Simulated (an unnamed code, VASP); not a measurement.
# One calculation of Cr, two programs

INCAR

```
PREC     = Accurate       # precision mode
ENCUT    = 520            # plane-wave cutoff, eV
EDIFF    = 1E-6           # SCF threshold, eV
ISMEAR   = 0              # smearing method
SIGMA    = 0.05           # smearing width, eV
LREAL    = False          # projectors in reciprocal space
LASPH    = True           # aspherical terms in the spheres
NELM     = 150            # most SCF steps
ALGO     = Normal         # electronic algorithm
ISIF     = 2              # what is computed and relaxed
LWAVE    = False          # write WAVECAR
LCHARG   = False          # write CHGCAR
MAGMOM   = 0 0 0.05 0 0 0.05 # initial moments
LORBIT   = 11             # projections on sites
LSORBIT  = True           # spin-orbit coupling
GGA_COMPAT= False        
LORBMOM  = True         
LMAXMIX  = 4              # l up to which the mixer works
GGA      = PE             # functional
NBANDS   = 36             # bands
KPAR     = 4
```

The input KPOINTS:

```
Automatic mesh
0
Gamma
  20 20 10
```

POSCAR

```
Cr
1.0
    2.4849676970      0.0000000000      0.0000000000
   -1.2424838485      2.1520451532      0.0000000000
    0.0000000000      0.0000000000      4.4589522429
Cr
2
Direct
    0.3333333333      0.6666666667      0.7500000000
    0.6666666667      0.3333333333      0.2500000000
```

Input for the unnamed code:

```yaml
crystal:
  lattice:
    - [2.484967697, 0.0, 0.0]
    - [-1.2424838485, 2.1520451532, 0.0]
    - [0.0, 0.0, 4.4589522429]
  atoms:
    - { symbol: Cr, position: [0.3333333333, 0.6666666667, 0.75], spin: 0.05, spin_axis: [0.0, 0.0, 1.0] }
    - { symbol: Cr, position: [0.6666666667, 0.3333333333, 0.25], spin: 0.05, spin_axis: [0.0, 0.0, 1.0] }
basis:
  ecutwfc: 420
  ecutrho_ratio: 4
kpoints:
  mp_grid: { grid: [20, 20, 10] }
  band_path:
    path:
      - [[0.0, 0.0, 0.0], [0.5, 0.0, 0.0], [0.33333333, 0.33333333, 0.0], [0.0, 0.0, 0.0], [0.0, 0.0, 0.5], [0.5, 0.0, 0.5], [0.33333333, 0.33333333, 0.5], [0.0, 0.0, 0.5]]
      - [[0.5, 0.0, 0.5], [0.5, 0.0, 0.0]]
      - [[0.33333333, 0.33333333, 0.5], [0.33333333, 0.33333333, 0.0]]
    npoints: 10
hamiltonian:
  xc: pbe
scf:
  occupations: { method: gaussian, width: 0.05 }
  lower_state_search: "off"
  n_extra_bands: 26
output:
  forces: true
  stress: true
  eigenvalues: true
  populations: true
  dos: { projected: true, de: 0.02, nscf_kmesh: { grid: [30, 30, 15] } }
  bader: true
magnetization:
  noncollinear: true
  spin_orbit: true
checkpoint:
  read: start.run
  write: ck
  compress: false
  write_wavefunctions: false
  write_every: 100000
```

Alike in both runs: task single point; functional PBE; k mesh 20 × 20 × 10; occupations gaussian, width 0.05 eV; non-collinear spin, spin-orbit coupling.

```csv
,VASP,unnamed code
version,VASP 6.6.1,unnamed code
potentials or method,"VASP PAW PBE potentials, release 64 (Cr_pv)","plane waves, PAW"
plane-wave cutoff (eV),520,420
valence electrons in the cell,24,28
```

```csv
,VASP,unnamed code,unnamed code less VASP
pressure (GPa),-0.5,0.0,+0.44
"traceless stress, the component that is largest in VASP (GPa)",0.02,-0.05,-0.067
net moment per atom (μB),0.00,0.00,0.000
```

VASP's potentials hold 24 valence electrons a cell and the unnamed code's 28, so a difference there can come from the potentials and not from the codes. The unnamed code's warnings: seeded moment not kept, stress scf threshold loose.
